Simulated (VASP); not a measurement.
Set up this calculation in VASP 6.6.1, as the native input.

| Item | Value |
| --- | --- |
| Task | single point |
| Functional | PBE |
| Potentials or basis | VASP PAW PBE potentials, release 64 (Cl) |
| Cutoff | 520 eV |
| k mesh | 14 × 14 × 14 |
| Occupations | methfessel-paxton, width 0.001 eV |
| Spin | no spin polarisation |
| Dipole correction | no |
| Further INCAR settings | ALGO = Normal; EDIFF = 1e-06; NBANDS = 14 |

The structure of Cl lies in POSCAR:

```
Cl
1.0
    0.0000000000      3.2086565229      3.2086565229
    3.2086565229      0.0000000000      3.2086565229
    3.2086565229      3.2086565229      0.0000000000
Cl
2
Direct
    0.0000000000      0.0000000000      0.0000000000
    0.2500000000      0.2500000000      0.2500000000
```

These files were run (other wordings do the same):

INCAR

```
  PREC = Accurate
  ENCUT = 520
  EDIFF = 1E-6
  ISMEAR = 1
  SIGMA = 0.001
  LREAL = False
  LASPH = True
  NELM = 80
  ALGO = Normal
  ISIF = 2
  LWAVE = False
  LCHARG = True
  GGA = PE
  LELF = True
  LVHAR = True
  NBANDS = 14
```

KPOINTS

```
Automatic mesh
0
Gamma
  14 14 14
```

Potentials or basis: VASP PAW PBE potentials, release 64 (Cl).

Command:

```sh
$ cat potpaw_PBE.64/Cl/POTCAR > POTCAR
$ mpirun -np 1 vasp_std > vasp.out
```

Results of the run:

```yaml
Pressure: 0.2 GPa
Band_gap_on_the_k_mesh: zero (bands 7 and 8 overlap by 1.22 eV)
```

It took 63 s on 1 thread of Intel(R) Xeon(R) Platinum 8259CL CPU @ 2.50GHz (Skylake/Cascade Lake) (shared host), peak memory 0.23 GiB.
